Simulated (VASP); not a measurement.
Input of a VASP 6.6.1 run:

POSCAR

```
BaS
1.0
    0.0000000000      3.2470383308      3.2470383308
    3.2470383308      0.0000000000      3.2470383308
    3.2470383308      3.2470383308      0.0000000000
Ba S
1 1
Direct
    0.0000000000      0.0000000000      0.0000000000
    0.5000000000      0.5000000000      0.5000000000
```

File INCAR.step1:

```
SYSTEM = BaS
PREC     = Accurate       ! precision mode
ENCUT    = 550            ! plane-wave cutoff, eV
ISMEAR   = -1             ! smearing method
SIGMA    = 0.02           ! smearing width, eV
LREAL    = .False.        ! projectors in reciprocal space
LASPH    = .True.         ! aspherical terms in the spheres
NELM     = 120            ! most SCF steps
NBANDS   = 15             ! bands
GGA      = PE             ! functional
ALGO     = Normal         ! electronic algorithm
EDIFF    = 1E-5           ! SCF threshold, eV
LWAVE    = .True.         ! write WAVECAR
LCHARG   = .False.        ! write CHGCAR
GGA_COMPAT= .False.
```

File INCAR.step2:

```
SYSTEM = BaS
PREC     = Accurate       ! precision mode
ENCUT    = 550            ! plane-wave cutoff, eV
EDIFF    = 1E-6           ! SCF threshold, eV
ISMEAR   = -1             ! smearing method
SIGMA    = 0.02           ! smearing width, eV
LREAL    = .False.        ! projectors in reciprocal space
LASPH    = .True.         ! aspherical terms in the spheres
NELM     = 120            ! most SCF steps
ALGO     = Normal         ! electronic algorithm
ISIF     = 2              ! what is computed and relaxed
LWAVE    = .False.        ! write WAVECAR
LCHARG   = .True.         ! write CHGCAR
METAGGA  = R2SCAN         ! meta-GGA
LMIXTAU  = .True.       
LELF     = .True.         ! ELF
LVHAR    = .True.       
NBANDS   = 15             ! bands
ISTART   = 1            
GGA_COMPAT= .False.
```

KPOINTS

```
regular mesh
0
Gamma
  7 7 7
  0 0 0
```

Potentials or basis: VASP PAW PBE potentials, release 64 (Ba_sv, S).

Command:

```console
$ cat potpaw_PBE.64/Ba_sv/POTCAR potpaw_PBE.64/S/POTCAR > POTCAR
$ cp INCAR.step1 INCAR
$ mpirun -np 1 vasp_std > vasp.out
$ cp INCAR.step2 INCAR
$ mpirun -np 1 vasp_std > vasp.out
```

Q: What does it give for the band gap on the k mesh?

A: 2.60 eV (least direct gap 2.77 eV).

Q: Predict the pressure.

A: -0.8 GPa.

Caveat: the PAW data sets were made with another functional, which shifts forces and pressure a little; spin-orbit coupling is left out, which moves the levels of the heavy elements; an odd mesh through Γ misses points on the zone boundary, where band edges can lie.

Time and hardware: the r2SCAN single point behind this (2 atoms in its input) took 2.6 min on one MPI rank of Intel Xeon 8259CL. The host was shared, so the time is rough.
